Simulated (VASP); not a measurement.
Set up this calculation in VASP 6.6.1, as the native input.

| Property | Result |
| --- | --- |
| Task | single point |
| Functional | PBE |
| Potentials or basis | VASP PAW PBE potentials, release 64 (Hf_pv, O) |
| Cutoff | 600 eV |
| k mesh | 6 × 6 × 6 |
| Occupations | gaussian, width 0.01 eV |
| Spin | no spin polarisation |
| Dipole correction | no |
| Further INCAR settings | ALGO = Normal; EDIFF = 1e-06; NBANDS = 18 |

The structure of HfO2 lies in POSCAR:

```
HfO2
1.0
    0.0000000000      2.5418753289      2.5418753289
    2.5418753289      0.0000000000      2.5418753289
    2.5418753289      2.5418753289      0.0000000000
Hf O
1 2
Direct
    0.0000000000      0.0000000000      0.0000000000
    0.2500000000      0.2500000000      0.2500000000
    0.7500000000      0.7500000000      0.7500000000
```

The input as run:

INCAR

```
  ALGO = Normal
  EDIFF = 1E-6
  ENCUT = 600
  GGA = PE
  GGA_COMPAT = F
  ISIF = 2
  ISMEAR = 0
  LASPH = T
  LCHARG = F
  LREAL = F
  LWAVE = F
  NBANDS = 18
  NELM = 120
  PREC = Accurate
  SIGMA = 0.01
```

KPOINTS

```
k-points
0
Gamma
  6 6 6
```

Potentials or basis: VASP PAW PBE potentials, release 64 (Hf_pv, O).

Command:

```console
$ cat potpaw_PBE.64/Hf_pv/POTCAR potpaw_PBE.64/O/POTCAR > POTCAR
$ mpirun -np 1 vasp_std > vasp.out
```

Results of the run:

```
Pressure               : -1.9 GPa
Band gap on the k mesh : 3.78 eV
```

Caveat: spin-orbit coupling is left out, which moves the levels of the heavy elements.

Run time: 11 s on 1 thread of Intel Xeon 8481C (shared host), peak memory 0.17 GiB.
